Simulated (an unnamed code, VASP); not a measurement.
SnO: VASP beside the unnamed code

Contents of INCAR:

```
ALGO = Normal
DIPOL = 0.5 0.5 0.408
EDIFF = 1E-6
ENCUT = 520
GGA = PE
GGA_COMPAT = False
IDIPOL = 3
ISIF = 2
ISMEAR = 0
IVDW = 12
LASPH = True
LCHARG = False
LDIPOL = True
LREAL = False
LWAVE = False
NBANDS = 50
NELM = 120
NELMDL = -8
PREC = Accurate
SIGMA = 0.05
```

File KPOINTS:

```
k-points
0
Gamma
  7 7 1
```

Contents of POSCAR:

```
SnO
1.0
    3.8201708766      0.0000000000      0.0000000000
    0.0000000000      3.8201708766      0.0000000000
    0.0000000000      0.0000000000     22.2260720666
Sn O
4 4
Direct
    0.5000000000      0.0000000000      0.2024649244
    0.0000000000      0.5000000000      0.3087831270
    0.3750000000      0.8750000000      0.5067488308
    0.8750000000      0.3750000000      0.6130670334
    0.0000000000      0.0000000000      0.2556240257
    0.5000000000      0.5000000000      0.2556240257
    0.8750000000      0.8750000000      0.5599079321
    0.3750000000      0.3750000000      0.5599079321
```

Input for the unnamed code:

```yaml
crystal:
  lattice:
    - [3.8201708766, 0.0, 0.0]
    - [0.0, 3.8201708766, 0.0]
    - [0.0, 0.0, 22.2260720666]
  atoms:
    - { symbol: Sn, position: [0.5, 0.0, 0.2024649244] }
    - { symbol: O, position: [0.0, 0.0, 0.2556240257] }
    - { symbol: O, position: [0.5, 0.5, 0.2556240257] }
    - { symbol: Sn, position: [0.0, 0.5, 0.308783127] }
    - { symbol: Sn, position: [0.375, 0.875, 0.5067488308] }
    - { symbol: O, position: [0.875, 0.875, 0.5599079321] }
    - { symbol: O, position: [0.375, 0.375, 0.5599079321] }
    - { symbol: Sn, position: [0.875, 0.375, 0.6130670334] }
basis:
  ecutwfc: 420
kpoints:
  mp_grid: { grid: [7, 7, 1] }
hamiltonian:
  xc: pbe
  pseudopotentials: { kind: paw, paw: { folder: soft_1 } }
  dispersion: d3bj
scf:
  occupations: { method: gaussian, width: 0.05 }
output:
  forces: true
  eigenvalues: true
efield:
  axis: 3
  dipole_correction: true
  ramp_width: 0.04
```

Alike in both runs: task single point; functional PBE; dispersion D3(BJ); k mesh 7 × 7 × 1; occupations gaussian, width 0.05 eV; no spin polarisation.

|  | VASP | unnamed code |
| --- | --- | --- |
| version | VASP 6.6.1 | unnamed code |
| potentials or method | VASP PAW PBE potentials, release 64 (Sn_d, O) | scalar-relativistic, plane waves, PAW |
| plane-wave cutoff (eV) | 520 | 420 |
| valence electrons in the cell | 80 | 80 |

The unnamed code gave:

- gap on the k mesh at the Fermi level (eV): 2.65
- least direct gap on the mesh (eV): 2.66
- rms of the force components (eV/Å): 0.022

Estimate VASP's values.

gap on the k mesh at the Fermi level (eV): 2.60; least direct gap on the mesh (eV): 2.62; rms of the force components (eV/Å): 0.055.

Run times:

- unnamed code: 53 s of wall time on 1 thread of an Arm Neoverse N1, started by `dft run input.yaml --threads 1 --pin off --max-ram 3072MiB --backend cpu --events-out ev --progress --plain --runs-dir out`.

Each time is that of a single run on a host shared with other jobs, which can slow it. A time includes anything else that the run computed. The unnamed code was a development build.
